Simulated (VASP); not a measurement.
# K (Pm-3m) in VASP: single point with LDA

Aim: the single point of K with LDA.

Program: VASP 6.6.1. These are calculated values, not measurements. Logs are shortened: lines on timing, memory, paths and dates and some standing lists are left out, and cuts for length are marked.

**1. The cell of the first run**

Symmetry: Pm-3m, No. 221, cubic system. The conventional cell has a = 4.284 Å, b = 4.284 Å, c = 4.284 Å, α = 90.00°, β = 90.00°, γ = 90.00°. Within 5.6 Å of K (site symmetry m-3m) lie 6 K at 4.28 Å.

This isn't the form of K at room conditions, which is bcc.

**2. Single point, LDA**

Input file INCAR:

```
SYSTEM = K
PREC = Accurate ; ENCUT = 500
EDIFF = 1E-6 ; ISMEAR = 1
SIGMA = 0.1 ; LREAL = .FALSE.
LASPH = .TRUE. ; NELM = 120
ALGO = Normal ; ISIF = 2
LWAVE = .FALSE. ; LCHARG = .FALSE.
GGA = CA ; NBANDS = 10
GGA_COMPAT = .FALSE.
```

Input file KPOINTS:

```
Automatic mesh
0
G
  4 4 4
  0 0 0
```

Input file POSCAR:

```
K
1.0
    4.2842040000      0.0000000000      0.0000000000
    0.0000000000      4.2842040000      0.0000000000
    0.0000000000      0.0000000000      4.2842040000
K
1
Direct
    0.0000000000      0.0000000000      0.0000000000
```

Potentials or basis: VASP PAW LDA potentials, release 64 (K_sv).

Command:

```bash
$ cat potpaw_LDA.64/K_sv/POTCAR > POTCAR
$ mpirun -np 1 vasp_std > vasp.out
```

OUTCAR:

```text
SYSTEM = K
   PREC = Accurate
   ENCUT = 500
   EDIFF = 1E-6
   ISMEAR = 1
   LREAL = .FALSE.
   LASPH = .TRUE.
   NELM = 120
   ISIF = 2
   GGA = CA

 ion  position               nearest neighbor table
   1  0.000  0.000  0.000-

  LATTYP: Found a simple cubic cell.
 ALAT       =     4.2842040000

  Lattice vectors:

 A1 = (   4.2842040000,   0.0000000000,   0.0000000000)
 A2 = (   0.0000000000,   4.2842040000,   0.0000000000)
 A3 = (   0.0000000000,   0.0000000000,   4.2842040000)

Analysis of symmetry for initial positions (statically):
=====================================================================
 Subroutine PRICEL returns:
 Original cell was already a primitive cell.

 Routine SETGRP: Setting up the symmetry group for a
 simple cubic supercell.

 Subroutine GETGRP returns: Found 48 space group operations
 (whereof 48 operations were pure point group operations)
 out of a pool of 48 trial point group operations.

The static configuration has the point symmetry O_h .

Analysis of symmetry for dynamics (positions and initial velocities):
=====================================================================
 Subroutine PRICEL returns:
 Original cell was already a primitive cell.

 Routine SETGRP: Setting up the symmetry group for a
 simple cubic supercell.

 Subroutine GETGRP returns: Found 48 space group operations
 (whereof 48 operations were pure point group operations)
 out of a pool of 48 trial point group operations.

The dynamic configuration has the point symmetry O_h .

 Subroutine INISYM returns: Found 48 space group operations
 (whereof 48 operations are pure point group operations),
 and found     1 'primitive' translations

----------------------------------------------------------------------------------------

                                     Primitive cell

  volume of cell :      78.6340

  direct lattice vectors                    reciprocal lattice vectors
     4.284204000  0.000000000  0.000000000     0.233415589  0.000000000  0.000000000
     0.000000000  4.284204000  0.000000000     0.000000000  0.233415589  0.000000000
     0.000000000  0.000000000  4.284204000     0.000000000  0.000000000  0.233415589

  length of vectors
[... 66 lines left out ...]
   LREAL  =      F    real-space projection
   EDIFFG = 0.1E-04   stopping-criterion for IOM
   NSW    =      0    number of steps for IOM
   IBRION =     -1    ionic relax: 0-MD 1-quasi-New 2-CG
   NFREE  =      0    steps in history (QN), initial steepest desc. (CG)
   ISIF   =      2    stress and relaxation
   ISYM   =      2    0-nonsym 1-usesym 2-fastsym
   POTIM  = 0.5000    time-step for ionic-motion
   TEBEG  =    0.0;   TEEND  =   0.0 temperature during run
   PSTRESS=    0.0 pullay stress
   NELECT =       9.0000    total number of electrons
   NUPDOWN=      -1.0000    fix difference up-down
   EMIN   =  10.00;   EMAX   =-10.00  energy-range for DOS
   EFERMI =   0.00;   METHOD = LEGACY
   ISMEAR =     1;   SIGMA  =   0.10  broadening in eV -4-tet -1-fermi 0-gaus
   EFERMI_NEDOS =   21; number of points for ismear=-14 and -15
   IALGO  =     38    algorithm
   IMIX   =      4    mixing-type and parameters
     AMIX     =   0.40;   BMIX     =  1.00
     AMIX_MAG =   1.60;   BMIX_MAG =  1.00
  volume/ion in A,a.u.               =      78.63       530.65
  Fermi-wavevector in a.u.,A,eV,Ry     =   0.794851  1.502050  8.595991  0.631788
  Thomas-Fermi vector in A             =   1.901064
   LORBIT       =      0    0 simple, 1 ext, 2 COOP (PROOUT), +10 PAW based schemes
   GGA     = CA    functional components
   LHFCALC =     F    Hartree Fock is set to
   AEXX    =    0.0000 exact exchange contribution
   IVDW    =     0    specifies the selected vdW correction
   LEPSILON=     F    determine dielectric tensor
   LRPA    =     F    only Hartree local field effects (RPA)
 non-spin polarized calculation
 Methfessel and Paxton  Order N= 1 SIGMA  =   0.10
  energy-cutoff  :      500.00
  volume of cell :       78.63
 maximum number of plane-waves:      2012
 NGX is ok and might be reduce to    32
   NGX = 15   NGY = 15   NGZ = 15

 number of electron       9.0000001 magnetization

 Free energy of the ion-electron system (eV)
  ---------------------------------------------------
  ext. energy  EPLUGINS =         0.00000000
  ---------------------------------------------------
  free energy    TOTEN  =        -1.05473241 eV

  energy without entropy =       -1.05381641  energy(sigma->0) =       -1.05442707

 E-fermi :  -0.1479     XC(G=0):  -5.6865

 val. band max:       -0.1693015116   @ k =   0.5000   0.0000   0.0000
 cond. band min:       0.0865940681   @ k =   0.5000   0.2500   0.0000
 fundamental gap:      0.2558955798
 Fermi energy:        -0.1479495190

 k-point     1 :       0.0000    0.0000    0.0000
  band No.  band energies     occupation
      1     -32.4283      2.00000
      2     -16.0977      2.00000
      3     -16.0977      2.00000
      4     -16.0977      2.00000
      5      -2.5017      2.00000
      6       2.3642      0.00000
      7       2.3642      0.00000
      8       5.6097      0.00000
      9       5.6102      0.00000
     10       5.6357      0.00000
[... 105 lines left out ...]
 k-point    10 :       0.5000    0.5000    0.5000
  band No.  band energies     occupation
      1     -32.4143      2.00000
      2     -16.1682      2.00000
      3     -16.1682      2.00000
      4     -16.1682      2.00000
      5       1.8492     -0.00000
      6       1.8492     -0.00000
      7       1.8492     -0.00000
      8       3.8243      0.00000
      9       3.8243      0.00000
     10       3.8249      0.00000

------------------------ aborting loop because EDIFF is reached ----------------------------------------

  FORCE on cell =-STRESS in cart. coord.  units (eV):
  Direction    XX          YY          ZZ          XY          YZ          ZX
  --------------------------------------------------------------------------------------
  -------------------------------------------------------------------------------------
  Total       -0.1989904     -0.1989904     -0.1989904      0.0000000      0.0000000     -0.0000000
  in kB       -4.0544530     -4.0544530     -4.0544530      0.0000000      0.0000000     -0.0000000
  external PRESSURE =      -4.0544530 kB  Pullay stress =       0.0000000 kB

 VOLUME and BASIS-vectors are now :
 -----------------------------------------------------------------------------
  energy-cutoff  :      500.00
  volume of cell :       78.63
      direct lattice vectors                 reciprocal lattice vectors
     4.284204000  0.000000000  0.000000000     0.233415589  0.000000000  0.000000000
     0.000000000  4.284204000  0.000000000     0.000000000  0.233415589  0.000000000
     0.000000000  0.000000000  4.284204000     0.000000000  0.000000000  0.233415589

 POSITION                                       TOTAL-FORCE (eV/Angst)
 -----------------------------------------------------------------------------------
      0.00000      0.00000      0.00000         0.000000      0.000000      0.000000
 -----------------------------------------------------------------------------------
    total drift:                                0.000000      0.000000      0.000000

  FREE ENERGIE OF THE ION-ELECTRON SYSTEM (eV)
  ---------------------------------------------------
  free  energy   TOTEN  =        -1.0547324055 eV

  energy  without entropy=       -1.0538164097  energy(sigma->0) =       -1.05442707
```

Run time: 3.7 s. Hardware: 1 thread of Intel Xeon Platinum 8375C at 2.90GHz (Ice Lake), shared host; peak memory 0.14 GiB.

What came out:

```yaml
Free_energy: -1.0547 eV
Pressure: -0.4 GPa
Band_gap_on_the_k_mesh: zero (an odd number of electrons rules out a gap without spin polarisation)
```

Caveat: the k points lie up to 0.37 Å⁻¹ apart, too coarse for converged energies and pressures of a metal.

The gap in the log of VASP goes by the Fermi energy; the results here count the filled bands.